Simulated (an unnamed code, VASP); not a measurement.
Cl in VASP and in the unnamed code

```
CELL_PARAMETERS angstrom
3.14500 -2.25000 0.00000
3.14500 2.25000 0.00000
0.00000 0.00000 8.21000
ATOMIC_POSITIONS crystal
Cl 0.37000 0.63000 0.40000
Cl 0.13000 0.87000 0.90000
Cl 0.63000 0.37000 0.60000
Cl 0.87000 0.13000 0.10000
```

Alike in both runs: task relaxation of cell and atoms; functional revPBE; k mesh 7 × 7 × 4; occupations fermi-dirac, width 0.05 eV; no spin polarisation.

|  | VASP | unnamed code |
| --- | --- | --- |
| version | VASP 6.6.1 | unnamed code |
| potentials or method | VASP PAW PBE potentials, release 64 (Cl) | unnamed-code PAW |
| plane-wave cutoff (eV) | 600 | 420 |
| valence electrons in the cell | 28 | 28 |

The unnamed code gave:

| Item | Value |
| --- | --- |
| relaxed volume (Å³/atom) | 57.51 |
| relaxed length of the cell vector where the two differ most in proportion (Å) | 9.652 |

Task: Which values does VASP return?

Result: Relaxed volume (Å³/atom): 55.53; relaxed length of the cell vector where the two differ most in proportion (Å): 9.294.

VASP's potentials were made for PBE, not for revPBE.

Noted on VASP's run: the volume moved by over 15 %. Noted on the unnamed code's run: the volume moved by over 15 %; odd divisions of the mesh miss points on the zone boundary, where band edges often lie, so the gap on the mesh can be too wide; the plane-wave basis is chosen anew once the cell has moved, so the energies of steps on either side of that aren't comparable.

Time and hardware:

- unnamed code: 47 s of wall time on 2 threads of an Arm Neoverse V1, started by `dft run input.yaml --threads 2 --pin off --max-ram 5632MiB --backend cpu --events-out ev --progress --plain --runs-dir out`.

Each time is that of a single run on a host shared with other jobs, which can slow it. The unnamed code's time covers its whole relaxation, of 16 steps. The unnamed code was a development build. These times show the scale of the cost.
